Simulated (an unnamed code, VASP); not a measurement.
**Ta2N in VASP and in the unnamed code**

Contents of INCAR:

```
ALGO = Normal
EDIFF = 1E-6
ENCUT = 520
ISIF = 2
ISMEAR = 0
LASPH = True
LCHARG = False
LREAL = False
LWAVE = False
NBANDS = 50
NELM = 80
PREC = Accurate
SIGMA = 0.15
```

File KPOINTS:

```
k-points
0
Gamma
  9 9 8
```

The input POSCAR:

```
Ta2N
1.0
    5.2641495424      0.0000000000      0.0000000000
   -2.6320747712      4.5588872330      0.0000000000
    0.0000000000      0.0000000000      4.8182760762
Ta N
6 3
Direct
    0.6430231761      0.6430231761      0.7526041962
    0.0000000000      0.3569768239      0.7526041962
    0.3569768239      0.0000000000      0.7526041962
    0.3569768239      0.3569768239      0.2473958038
    0.0000000000      0.6430231761      0.2473958038
    0.6430231761      0.0000000000      0.2473958038
    0.6666666667      0.3333333333      0.5000000000
    0.3333333333      0.6666666667      0.5000000000
    0.0000000000      0.0000000000      0.0000000000
```

Input for the unnamed code:

```yaml
crystal:
  lattice:
    - [5.2641495424, 0.0, 0.0]
    - [-2.6320747712, 4.558887233, 0.0]
    - [0.0, 0.0, 4.8182760762]
  atoms:
    - { symbol: Ta, position: [0.6430231761, 0.6430231761, 0.7526041962] }
    - { symbol: Ta, position: [0.0, 0.3569768239, 0.7526041962] }
    - { symbol: Ta, position: [0.3569768239, 0.0, 0.7526041962] }
    - { symbol: Ta, position: [0.3569768239, 0.3569768239, 0.2473958038] }
    - { symbol: Ta, position: [0.0, 0.6430231761, 0.2473958038] }
    - { symbol: Ta, position: [0.6430231761, 0.0, 0.2473958038] }
    - { symbol: "N", position: [0.6666666667, 0.3333333333, 0.5] }
    - { symbol: "N", position: [0.3333333333, 0.6666666667, 0.5] }
    - { symbol: "N", position: [0.0, 0.0, 0.0] }
basis:
  ecutwfc: 520.0
kpoints:
  mp_grid: { grid: [9, 9, 8] }
hamiltonian:
  xc: lda
  pseudopotentials: { kind: paw, paw: { folder: soft_1 } }
scf:
  occupations: { method: gaussian, width: 0.15 }
output:
  forces: true
  stress: true
  eigenvalues: true
```

Alike in both runs: task single point; functional LDA; k mesh 9 × 9 × 8; occupations gaussian, width 0.15 eV; no spin polarisation.

|  | VASP | unnamed code |
| --- | --- | --- |
| version | VASP 6.6.1 | unnamed code |
| potentials or method | VASP PAW LDA potentials, release 64 (Ta_pv, N), cutoff 520 eV | scalar-relativistic, plane waves, PAW |
| valence electrons in the cell | 81 | 93 |

The unnamed code gave:

* gap on the k mesh at the Fermi level (eV): none
* pressure (GPa): 4.4
* traceless stress, the component that is largest in VASP (GPa): 4.75
* rms of the force components (eV/Å): 1.556

Which values does VASP return?

gap on the k mesh at the Fermi level (eV): none; pressure (GPa): 6.0; traceless stress, the component that is largest in VASP (GPa): 4.75; rms of the force components (eV/Å): 1.571.

LDA's correlation is that of Perdew and Zunger in VASP and of Perdew and Wang (1992) in the unnamed code. Atom by atom the forces differ by 0.018 eV/Å (rms over components). A gap of «none» marks a metal or a gap that the smearing closes. VASP's potentials hold 81 valence electrons a cell and the unnamed code's 93, so a difference there can come from the potentials and not from the codes.

Neither program's run includes spin-orbit coupling.

How long it took:

|  | VASP | unnamed code |
| --- | --- | --- |
| wall time | not given | 8 s |
| run on | 1 core | 4 threads |
| processor | AMD EPYC 9R45 (Zen 5) | AMD EPYC 7R43 (Zen 3) |
| launch command | `mpirun -np 1 vasp_std > vasp.out` | `dft run input.yaml --threads 4 --pin off --max-ram 8192MiB --backend cpu --events-out ev --progress --plain --runs-dir out` |

Each run was timed once on a shared host, so it is rough. A run may also have computed things that aren't shown. The unnamed code was a development build.
